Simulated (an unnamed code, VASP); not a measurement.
Given: the input of a run of VASP 6.6.1 on ZrC.

File INCAR:

```
PREC     = Accurate       # precision mode
ENCUT    = 600            # plane-wave cutoff, eV
EDIFF    = 1E-7           # SCF threshold, eV
ISMEAR   = -1             # smearing method
SIGMA    = 0.05           # smearing width, eV
LREAL    = False          # projectors in reciprocal space
LASPH    = True           # aspherical terms in the spheres
NELM     = 120            # most SCF steps
ALGO     = Normal         # electronic algorithm
ISIF     = 3              # what is computed and relaxed
LWAVE    = False          # write WAVECAR
LCHARG   = False          # write CHGCAR
GGA      = PS             # functional
IBRION   = 2              # ionic algorithm
NSW      = 80             # ionic steps
EDIFFG   = -0.01          # ionic threshold
GGA_COMPAT= False        
NELMIN   = 4
```

File KPOINTS:

```
regular mesh
0
Gamma
  10 10 10
```

POSCAR

```
ZrC
1.0
    0.0000000000      2.3650000000      2.3650000000
    2.3650000000      0.0000000000      2.3650000000
    2.3650000000      2.3650000000      0.0000000000
Zr C
1 1
Direct
    0.5000000000      0.5000000000      0.5000000000
    0.0000000000      0.0000000000      0.0000000000
```

Potentials or basis: VASP PAW PBE potentials, release 64 (Zr_sv, C).

Command:

```sh
$ cat potpaw_PBE.64/Zr_sv/POTCAR potpaw_PBE.64/C/POTCAR > POTCAR
$ mpirun -np 1 vasp_std > vasp.out
```

Q: Set up the same calculation for the unnamed code. Potentials there: all-electron LAPW, scalar-relativistic.

A: As run (the cutoff follows the program's own potentials):

Contents of input.yaml:

```yaml
crystal:
  lattice:
    - [0.0, 2.365, 2.365]
    - [2.365, 0.0, 2.365]
    - [2.365, 2.365, 0.0]
  atoms:
    - { symbol: Zr, position: [0.5, 0.5, 0.5] }
    - { symbol: C, position: [0.0, 0.0, 0.0] }
kpoints:
  mp_grid: { grid: [10, 10, 10] }
scf:
  occupations: { method: fermi_dirac, width: 0.05 }
hamiltonian:
  xc: pbesol
  pseudopotentials: { kind: all_electron, lapw: { basis_error: 0.001 } }
output:
  forces: true
  stress: true
relax:
  f_tol: 0.01
  max_steps: 60
  cell: {}
```

Potentials or basis: all-electron LAPW, scalar-relativistic.

Command:

```bash
$ dft run input.yaml --threads 1 --pin off --max-ram 3072MiB --backend cpu --events-out ev --progress --plain --runs-dir out
```

Both were run:

|  | VASP | unnamed code | unnamed code less VASP |
| --- | --- | --- | --- |
| relaxed volume (Å³/atom) | 12.74 | 12.73 | -0.012 |
| relaxed length of the cell vector where the two differ most in proportion (Å) | 3.303 | 3.302 | -0.0010 |

VASP's potentials were made for PBE, not for PBEsol. The unnamed code ran all-electron here, and VASP with PAW potentials.

Run times:

|  | VASP | unnamed code |
| --- | --- | --- |
| wall time | not given | 7.1 s |
| run on | 1 core | 1 thread |
| processor | Intel Xeon 8259CL | AMD EPYC 9R45 (Zen 5) |
| launch command | `mpirun -np 1 vasp_std > vasp.out` | `dft run input.yaml --threads 1 --pin off --max-ram 3072MiB --backend cpu --events-out ev --progress --plain --runs-dir out` |

Each run was timed once on a shared host, so it is rough. The unnamed code's time covers its whole relaxation, of 5 steps. The unnamed code was a development build.
